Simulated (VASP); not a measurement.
# AlCu3 (Fm-3m) in VASP: a series of runs

The runs below take AlCu3 through single point, relaxation of volume and atoms at fixed shape, with r2SCAN.

All numbers are computed with VASP 6.6.1; they aren't measurements. Logs are shortened: lines on timing, memory, paths and dates and some standing lists are left out, and cuts for length are marked.

**1. The cell of the first run**

The structure is cubic, space group Fm-3m (No. 225). Conventional cell: a = 5.780 Å, b = 5.780 Å, c = 5.780 Å, α = 90.00°, β = 90.00°, γ = 90.00°. Within 3.3 Å of Al (site symmetry m-3m) lie 14 Cu at 2.50 to 2.89 Å. Within 3.3 Å of Cu (site symmetry m-3m) lie 8 Cu at 2.50 Å and 6 Al at 2.89 Å. Cu (site symmetry -43m) has 4 Al at 2.50 Å and 10 Cu at 2.50 to 2.89 Å within 3.3 Å.

**2. Single point, r2SCAN**

POSCAR

```
AlCu3
1.0
    4.0868477295      0.0000000000      0.0000000000
    2.0434238648      3.5393139552      0.0000000000
    2.0434238648      1.1797713184      3.3368971979
Al Cu
1 3
Direct
    0.0000000000      0.0000000000      0.0000000000
    0.5000000000      0.5000000000      0.5000000000
    0.2500000000      0.2500000000      0.2500000000
    0.7500000000      0.7500000000      0.7500000000
```

INCAR.step1

```
  PREC = Accurate
  ENCUT = 520
  ISMEAR = -1
  SIGMA = 0.1
  LREAL = F
  LASPH = T
  NELM = 100
  NBANDS = 26
  GGA = PE
  ALGO = Normal
  EDIFF = 1E-4
  LWAVE = T
  LCHARG = F
```

INCAR.step2

```
  PREC = Accurate
  ENCUT = 520
  EDIFF = 1E-6
  ISMEAR = -1
  SIGMA = 0.1
  LREAL = F
  LASPH = T
  NELM = 100
  ALGO = Normal
  ISIF = 2
  LWAVE = F
  LCHARG = T
  METAGGA = R2SCAN
  LMIXTAU = T
  LELF = T
  LVHAR = T
  NBANDS = 26
  ISTART = 1
```

KPOINTS

```
regular mesh
0
Gamma
  7 7 7
```

Potentials or basis: VASP PAW PBE potentials, release 64 (Al, Cu).

Run with:

```console
$ cat potpaw_PBE.64/Al/POTCAR potpaw_PBE.64/Cu/POTCAR > POTCAR
$ cp INCAR.step1 INCAR
$ mpirun -np 1 vasp_std > vasp.out
$ cp INCAR.step2 INCAR
$ mpirun -np 1 vasp_std > vasp.out
```

OUTCAR:

```text
PREC = Accurate
   ENCUT = 520
   EDIFF = 1E-6
   ISMEAR = -1
   LREAL = F
   LASPH = T
   NELM = 100
   ISIF = 2
   METAGGA = R2SCAN
   ISTART = 1

 ion  position               nearest neighbor table
   1  0.000  0.000  0.000-   4 2.50   3 2.50   3 2.50   4 2.50   3 2.50   4 2.50   3 2.50   4 2.50
                             2 2.89   2 2.89   2 2.89   2 2.89   2 2.89   2 2.89
   2  0.500  0.500  0.500-   3 2.50   4 2.50   4 2.50   3 2.50   3 2.50   4 2.50   4 2.50   3 2.50
                             1 2.89   1 2.89   1 2.89   1 2.89   1 2.89   1 2.89
   3  0.250  0.250  0.250-   1 2.50   2 2.50   2 2.50   1 2.50   1 2.50   2 2.50   2 2.50   1 2.50

   4  0.750  0.750  0.750-   2 2.50   1 2.50   1 2.50   2 2.50   1 2.50   2 2.50   1 2.50   2 2.50

  LATTYP: Found a face centered cubic cell.
 ALAT       =     5.7796754865

  Lattice vectors:

 A1 = (   4.0868477295,   0.0000000000,   0.0000000000)
 A2 = (   2.0434238648,   3.5393139552,   0.0000000000)
 A3 = (   2.0434238648,   1.1797713184,   3.3368971979)

Analysis of symmetry for initial positions (statically):
=====================================================================
 Subroutine PRICEL returns:
 Original cell was already a primitive cell.

 Routine SETGRP: Setting up the symmetry group for a
 face centered cubic supercell.

 Subroutine GETGRP returns: Found 48 space group operations
 (whereof 48 operations were pure point group operations)
 out of a pool of 48 trial point group operations.

The static configuration has the point symmetry O_h .

Analysis of symmetry for dynamics (positions and initial velocities):
=====================================================================
 Subroutine PRICEL returns:
 Original cell was already a primitive cell.

 Routine SETGRP: Setting up the symmetry group for a
 face centered cubic supercell.

 Subroutine GETGRP returns: Found 48 space group operations
 (whereof 48 operations were pure point group operations)
 out of a pool of 48 trial point group operations.

The dynamic configuration has the point symmetry O_h .

 Subroutine INISYM returns: Found 48 space group operations
 (whereof 48 operations are pure point group operations),
 and found     1 'primitive' translations

----------------------------------------------------------------------------------------

                                     Primitive cell

  volume of cell :      48.2670

  direct lattice vectors                    reciprocal lattice vectors
     4.086847729  0.000000000  0.000000000     0.244687364 -0.141270316 -0.099893198
     2.043423865  3.539313955  0.000000000     0.000000000  0.282540632 -0.099893198
     2.043423865  1.179771318  3.336897198     0.000000000  0.000000000  0.299679595

  length of vectors
     4.086847729  4.086847730  4.086847730     0.299679595  0.299679595  0.299679595

  position of ions in fractional coordinates (direct lattice)
     0.000000000  0.000000000  0.000000000
     0.500000000  0.500000000  0.500000000
     0.250000000  0.250000000  0.250000000
     0.750000000  0.750000000  0.750000000

  ion indices of the primitive-cell ions
   primitive index   ion index
                 1           1
                 2           2
                 3           3
                 4           4

----------------------------------------------------------------------------------------

 KPOINTS: regular mesh

Automatic generation of k-mesh.
 Grid dimensions read from file:
 generate k-points for:    7    7    7

 Generating k-lattice:

  Cartesian coordinates                     Fractional coordinates (reciprocal lattice)
     0.034955338 -0.020181474 -0.014270457     0.142857143  0.000000000  0.000000000
     0.000000000  0.040362947 -0.014270457     0.000000000  0.142857143  0.000000000
     0.000000000  0.000000000  0.042811371     0.000000000  0.000000000  0.142857143

  Length of vectors
     0.042811371  0.042811371  0.042811371

  Shift w.r.t. Gamma in fractional coordinates (k-lattice)
     0.000000000  0.000000000  0.000000000

 Subroutine IBZKPT returns following result:
 ===========================================

 Found     20 irreducible k-points:

 Following reciprocal coordinates:
            Coordinates               Weight
  0.000000  0.000000  0.000000      1.000000
  0.142857  0.000000  0.000000      8.000000
  0.285714 -0.000000  0.000000      8.000000
  0.428571 -0.000000  0.000000      8.000000
  0.142857  0.142857  0.000000      6.000000
  0.285714  0.142857  0.000000     24.000000
[... 12 lines left out ...]
 -0.428571  0.428571  0.142857     24.000000
 -0.285714  0.428571  0.142857     24.000000
   k-points           NKPTS =     20   k-points in BZ     NKDIM =     20   number of bands    NBANDS=     26
   number of dos      NEDOS =    301   number of ions     NIONS =      4
   total plane-waves  NPLWV =  27000
   dimension x,y,z NGX =    30 NGY =   30 NGZ =   30
   dimension x,y,z NGXF=    60 NGYF=   60 NGZF=   60
   ions per type =               1   3
   NGX,Y,Z   is equivalent  to a cutoff of  12.20, 12.20, 12.20 a.u.
   NGXF,Y,Z  is equivalent  to a cutoff of  24.41, 24.41, 24.41 a.u.
 SYSTEM =  unknown system
   PREC   = accura    normal or accurate (medium, high low for compatibility)
   ISTART =      1    job   : 0-new  1-cont  2-samecut
   ICHARG =      0    charge: 1-file 2-atom 10-const
   ISPIN  =      1    spin polarized calculation?
   LNONCOLLINEAR =      F non collinear calculations
   LSORBIT =      F    spin-orbit coupling
   LASPH  =      T    aspherical Exc in radial PAW
   ENCUT  =  520.0 eV  38.22 Ry    6.18 a.u.   7.60  7.60  7.60*2*pi/ulx,y,z
   NELM   =    100;   NELMIN=  2; NELMDL=  0     # of ELM steps
   EDIFF  = 0.1E-05   stopping-criterion for ELM
   LREAL  =      F    real-space projection
   EDIFFG = 0.1E-04   stopping-criterion for IOM
   NSW    =      0    number of steps for IOM
   IBRION =     -1    ionic relax: 0-MD 1-quasi-New 2-CG
   NFREE  =      0    steps in history (QN), initial steepest desc. (CG)
   ISIF   =      2    stress and relaxation
   ISYM   =      2    0-nonsym 1-usesym 2-fastsym
   POTIM  = 0.5000    time-step for ionic-motion
   TEBEG  =    0.0;   TEEND  =   0.0 temperature during run
   PSTRESS=    0.0 pullay stress
   NELECT =      36.0000    total number of electrons
   NUPDOWN=      -1.0000    fix difference up-down
   EMIN   =  10.00;   EMAX   =-10.00  energy-range for DOS
   EFERMI =   0.00;   METHOD = LEGACY
   ISMEAR =    -1;   SIGMA  =   0.10  broadening in eV -4-tet -1-fermi 0-gaus
   EFERMI_NEDOS =   21; number of points for ismear=-14 and -15
   IALGO  =     38    algorithm
   IMIX   =      4    mixing-type and parameters
     AMIX     =   0.40;   BMIX     =  1.00
     AMIX_MAG =   1.60;   BMIX_MAG =  1.00
  volume/ion in A,a.u.               =      12.07        81.43
  Fermi-wavevector in a.u.,A,eV,Ry     =   1.484655  2.805591 29.989967  2.204200
  Thomas-Fermi vector in A             =   2.598165
   LORBIT       =      0    0 simple, 1 ext, 2 COOP (PROOUT), +10 PAW based schemes
   METAGGA = R2SCAN    functional components
   LHFCALC =     F    Hartree Fock is set to
   AEXX    =    0.0000 exact exchange contribution
   IVDW    =     0    specifies the selected vdW correction
   LEPSILON=     F    determine dielectric tensor
   LRPA    =     F    only Hartree local field effects (RPA)
 non-spin polarized calculation
  energy-cutoff  :      520.00
  volume of cell :       48.27
 maximum number of plane-waves:      1313
   NGX = 15   NGY = 15   NGZ = 15

 number of electron      35.9999971 magnetization

 Free energy of the ion-electron system (eV)
  ---------------------------------------------------
  ext. energy  EPLUGINS =         0.00000000
  ---------------------------------------------------
  free energy    TOTEN  =       -39.98965698 eV

  energy without entropy =      -39.97046060  energy(sigma->0) =      -39.98005879

 E-fermi :   8.5391     XC(G=0): -13.3407

 val. band max:        8.3358361230   @ k =   0.2857   0.2857   0.0000
 cond. band min:       8.6740878414   @ k =  -0.2857   0.1429   0.0000
 fundamental gap:      0.3382517184
 Fermi energy:         8.5391395882

 k-point     1 :       0.0000    0.0000    0.0000
  band No.  band energies     occupation
      1      -2.5864      2.00000
      2       3.6007      2.00000
      3       3.6007      2.00000
      4       3.6946      2.00000
      5       3.6947      2.00000
      6       3.6947      2.00000
[... 18 lines left out ...]
     25      15.7662      0.00000
     26      15.7665      0.00000

 k-point     2 :       0.1429    0.0000    0.0000
  band No.  band energies     occupation
      1      -2.2910      2.00000
      2       3.5565      2.00000
      3       3.5566      2.00000
      4       3.5808      2.00000
      5       3.8629      2.00000
      6       3.8630      2.00000
[... 18 lines left out ...]
     25      15.1375      0.00000
     26      16.0490      0.00000

 k-point     3 :       0.2857   -0.0000    0.0000
  band No.  band energies     occupation
      1      -1.4251      2.00000
      2       3.0756      2.00000
      3       3.6057      2.00000
      4       3.6058      2.00000
      5       4.1146      2.00000
      6       4.1147      2.00000
[... 18 lines left out ...]
     25      16.4503      0.00000
     26      17.8530      0.00000

 k-point     4 :       0.4286   -0.0000    0.0000
  band No.  band energies     occupation
      1      -0.0745      2.00000
      2       1.6825      2.00000
      3       3.7036      2.00000
      4       3.7037      2.00000
      5       4.2369      2.00000
      6       4.2720      2.00000
[... 18 lines left out ...]
     25      18.6693      0.00000
     26      20.4315      0.00000
[... 380 lines left out ...]
      1       0.5621      2.00000
      2       2.1329      2.00000
      3       3.1850      2.00000
      4       3.7619      2.00000
      5       3.9821      2.00000
      6       4.3408      2.00000
[... 18 lines left out ...]
     25      18.5927      0.00000
     26      20.2762      0.00000

 k-point    19 :      -0.4286    0.4286    0.1429
  band No.  band energies     occupation
      1       0.9409      2.00000
      2       2.2983      2.00000
      3       3.1401      2.00000
      4       3.3767      2.00000
      5       4.2788      2.00000
      6       4.3516      2.00000
[... 18 lines left out ...]
     25      21.4635      0.00000
     26      22.0438      0.00000

 k-point    20 :      -0.2857    0.4286    0.1429
  band No.  band energies     occupation
      1       1.4737      2.00000
      2       2.4195      2.00000
      3       2.4855      2.00000
      4       3.3947      2.00000
      5       4.2514      2.00000
      6       4.3312      2.00000
[... 18 lines left out ...]
     25      20.2268      0.00000
     26      22.0391      0.00000

------------------------ aborting loop because EDIFF is reached ----------------------------------------

  FORCE on cell =-STRESS in cart. coord.  units (eV):
  Direction    XX          YY          ZZ          XY          YZ          ZX
  --------------------------------------------------------------------------------------
  -------------------------------------------------------------------------------------
  Total        0.0936466      0.0936466      0.0936466      0.0000000     -0.0000000      0.0000000
  in kB        3.1085104      3.1085104      3.1085104      0.0000000     -0.0000000      0.0000000
  external PRESSURE =       3.1085104 kB  Pullay stress =       0.0000000 kB

 VOLUME and BASIS-vectors are now :
 -----------------------------------------------------------------------------
  energy-cutoff  :      520.00
  volume of cell :       48.27
      direct lattice vectors                 reciprocal lattice vectors
     4.086847729  0.000000000  0.000000000     0.244687364 -0.141270316 -0.099893198
     2.043423865  3.539313955  0.000000000     0.000000000  0.282540632 -0.099893198
     2.043423865  1.179771318  3.336897198     0.000000000  0.000000000  0.299679595

 POSITION                                       TOTAL-FORCE (eV/Angst)
 -----------------------------------------------------------------------------------
      0.00000      0.00000      0.00000        -0.000000     -0.000000      0.000000
      4.08685      2.35954      1.66845        -0.000000     -0.000000      0.000000
      2.04342      1.17977      0.83422         0.000000     -0.000000     -0.000000
      6.13027      3.53931      2.50267        -0.000000      0.000000      0.000000
 -----------------------------------------------------------------------------------
    total drift:                               -0.000000      0.000000      0.000000

  FREE ENERGIE OF THE ION-ELECTRON SYSTEM (eV)
  ---------------------------------------------------
  free  energy   TOTEN  =       -39.9896569781 eV

  energy  without entropy=      -39.9704606014  energy(sigma->0) =      -39.98005879
```

Run time: 88 s. Hardware: 1 thread of Intel Xeon 6975P-C (Granite Rapids), shared host; peak memory 0.17 GiB.

Results:

* Free energy: -39.9897 eV
* Pressure: 0.3 GPa
* Band gap on the k mesh: zero (bands 18 and 19 overlap by 5.62 eV)

Caveat: the PAW data sets were made with another functional, which shifts forces and pressure a little.

**3. Relaxation of volume and atoms at fixed shape, r2SCAN**

POSCAR

```
AlCu3
1.0
    4.0842640000      0.0000000000      0.0000000000
    2.0421320000      3.5370763798      0.0000000000
    2.0421320000      1.1790254599      3.3347875916
Al Cu
1 3
Direct
    0.0000000000      0.0000000000      0.0000000000
    0.5000000000      0.5000000000      0.5000000000
    0.2500000000      0.2500000000      0.2500000000
    0.7500000000      0.7500000000      0.7500000000
```

INCAR.step1

```
SYSTEM = AlCu3
ALGO     = Normal         ! electronic algorithm
EDIFF    = 1E-4           ! SCF threshold, eV
ENCUT    = 600            ! plane-wave cutoff, eV
GGA      = PE             ! functional
ISMEAR   = -1             ! smearing method
LASPH    = .True.         ! aspherical terms in the spheres
LCHARG   = .False.        ! write CHGCAR
LREAL    = .False.        ! projectors in reciprocal space
LWAVE    = .True.         ! write WAVECAR
NELM     = 100            ! most SCF steps
PREC     = Accurate       ! precision mode
SIGMA    = 0.1            ! smearing width, eV
```

INCAR.step2

```
SYSTEM = AlCu3
ALGO     = Normal         ! electronic algorithm
EDIFF    = 1E-7           ! SCF threshold, eV
EDIFFG   = -0.02          ! ionic threshold
ENCUT    = 600            ! plane-wave cutoff, eV
IBRION   = 2              ! ionic algorithm
ISIF     = 8              ! what is computed and relaxed
ISMEAR   = -1             ! smearing method
ISTART   = 1            
LASPH    = .True.         ! aspherical terms in the spheres
LCHARG   = .False.        ! write CHGCAR
LMIXTAU  = .True.       
LREAL    = .False.        ! projectors in reciprocal space
LWAVE    = .False.        ! write WAVECAR
METAGGA  = R2SCAN         ! meta-GGA
NELM     = 100            ! most SCF steps
NSW      = 80             ! ionic steps
PREC     = Accurate       ! precision mode
SIGMA    = 0.1            ! smearing width, eV
```

KPOINTS

```
k-points
0
Gamma
  7 7 7
  0 0 0
```

Potentials or basis: VASP PAW PBE potentials, release 64 (Al, Cu).

Run with:

```console
$ cat potpaw_PBE.64/Al/POTCAR potpaw_PBE.64/Cu/POTCAR > POTCAR
$ cp INCAR.step1 INCAR
$ mpirun -np 1 vasp_std > vasp.out
$ cp INCAR.step2 INCAR
$ mpirun -np 1 vasp_std > vasp.out
```

Wall time 3.7 min (1 thread of Intel Xeon 6975P-C (Granite Rapids), shared host); peak memory 0.23 GiB.

The run converged. Its results:

```yaml
Free_energy: -39.9908 eV
Relaxed_volume: 12.09 Å³/atom
Relaxed_cell: a = 4.090 Å, b = 4.090 Å, c = 4.090 Å, α = 60.00°, β = 60.00°, γ = 60.00°
Space_group_after_relaxing_to_0.1_Å: Fm-3m (No. 225)
Energy_gained_by_relaxing: 0.1 meV/atom
Ionic_steps: 3
Pressure_after_relaxing: 0.0 GPa
Band_gap_on_the_k_mesh: zero (bands 18 and 19 overlap by 5.62 eV)
```

Step by step:
| step | energy change (eV) | largest force (eV/Å) | pressure (GPa) | volume (Å³) |
| --- | --- | --- | --- | --- |
| 1 | 0.0000 | 0.0000 | 0.54 | 48.18 |
| 2 | -0.0002 | 0.0000 | -0.35 | 48.46 |
| 3 | -0.0003 | 0.0000 | -0.03 | 48.37 |

Final structure:
```yaml
crystal:
  lattice:
    - [4.08962, 0.00000, 0.00000]
    - [2.04481, 3.54172, 0.00000]
    - [2.04481, 1.18057, 3.33916]
  atoms:
    - { symbol: Al, position: [0.00000, 0.00000, 0.00000] }
    - { symbol: Cu, position: [0.50000, 0.50000, 0.50000] }
    - { symbol: Cu, position: [0.25000, 0.25000, 0.25000] }
    - { symbol: Cu, position: [0.75000, 0.75000, 0.75000] }
```

Levels at points of the mesh, in eV from the Fermi level:
```tsv
k point	band 15	band 16	band 17	band 18	band 19	band 20
(0.00, 0.00, 0.00)	-2.64	-2.64	3.84	3.84	3.84	4.26
```

Caveat: the PAW data sets were made with another functional, which shifts forces and pressure a little.

The gap in the log of VASP goes by the Fermi energy; the results here count the filled bands.